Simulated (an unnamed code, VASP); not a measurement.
Two plane-wave programs on TiIn4

Contents of INCAR:

```
ALGO = Fast
EDIFF = 1E-6
EDIFFG = -0.04
ENCUT = 600
GGA = PE
IBRION = 2
ISIF = 3
ISMEAR = 0
LASPH = True
LCHARG = False
LREAL = False
LWAVE = False
NELM = 100
NSW = 90
PREC = Accurate
SIGMA = 0.1
```

File KPOINTS:

```
k-points
0
Gamma
  4 4 4
```

Contents of POSCAR:

```
TiIn4
1.0
   -3.0256023000      3.0256023000      3.0256023000
    3.0256023000     -3.0256023000      3.0256023000
    3.0256023000      3.0256023000     -3.0256023000
Ti In
1 4
Direct
    0.0000000000      0.0000000000      0.0000000000
    0.5000000000      0.5000000000      0.5000000000
    0.5000000000      0.0000000000      0.0000000000
    0.0000000000      0.0000000000      0.5000000000
    0.0000000000      0.5000000000      0.0000000000
```

Input for the unnamed code:

```yaml
crystal:
  lattice:
    - [-3.0256023, 3.0256023, 3.0256023]
    - [3.0256023, -3.0256023, 3.0256023]
    - [3.0256023, 3.0256023, -3.0256023]
  atoms:
    - { symbol: Ti, position: [0.0, 0.0, 0.0] }
    - { symbol: In, position: [0.5, 0.5, 0.5] }
    - { symbol: In, position: [0.5, 0.0, 0.0] }
    - { symbol: In, position: [0.0, 0.0, 0.5] }
    - { symbol: In, position: [0.0, 0.5, 0.0] }
basis:
  ecutwfc: 420
kpoints:
  mp_grid: { grid: [4, 4, 4] }
hamiltonian:
  xc: pbe
scf:
  occupations: { method: gaussian, width: 0.1 }
  lower_state_search: "off"
output:
  forces: true
  stress: true
  eigenvalues: true
relax:
  adjacent_minimum: "off"
  f_tol: 0.04
  max_steps: 70
  cell: { stress_tol: 0.4 }
```

Change from the starting cell: species swapped into the Hg4Pt type (Im-3m, No. 229).

Alike in both runs: task relaxation of cell and atoms; functional PBE; k mesh 4 × 4 × 4; occupations gaussian, width 0.1 eV; no spin polarisation.

|  | VASP | unnamed code |
| --- | --- | --- |
| version | VASP 6.6.1 | unnamed code |
| potentials or method | VASP PAW PBE potentials, release 64 (Ti_sv, In_d) | scalar-relativistic, plane waves, PAW |
| plane-wave cutoff (eV) | 600 | 420 |
| valence electrons in the cell | 64 | 64 |

The unnamed code gave:

```
gap on the k mesh at the Fermi level, each at its own relaxed structure (eV)  : none
relaxed volume (Å³/atom)                                                      : 27.89
relaxed length of the cell vector where the two differ most in proportion (Å) : 5.658
```

Problem. Which values does VASP return?

Solution. gap on the k mesh at the Fermi level, each at its own relaxed structure (eV): none; relaxed volume (Å³/atom): 27.85; relaxed length of the cell vector where the two differ most in proportion (Å): 5.656.

A gap of «none» marks a metal or a gap that the smearing closes.

The k mesh is coarse, so the values compare programs but aren't converged. Noted on VASP's run: the volume moved by over 15 %.

How long it took:

- unnamed code: 13 s of wall time on 1 thread of an Arm Neoverse V1, started by `dft run input.yaml --threads 1 --pin off --max-ram 2560MiB --backend cpu --events-out ev --progress --plain --runs-dir out`.

Each time is that of a single run on a host shared with other jobs, which can slow it. The unnamed code's time covers its whole relaxation, of 5 steps. The unnamed code was a development build.
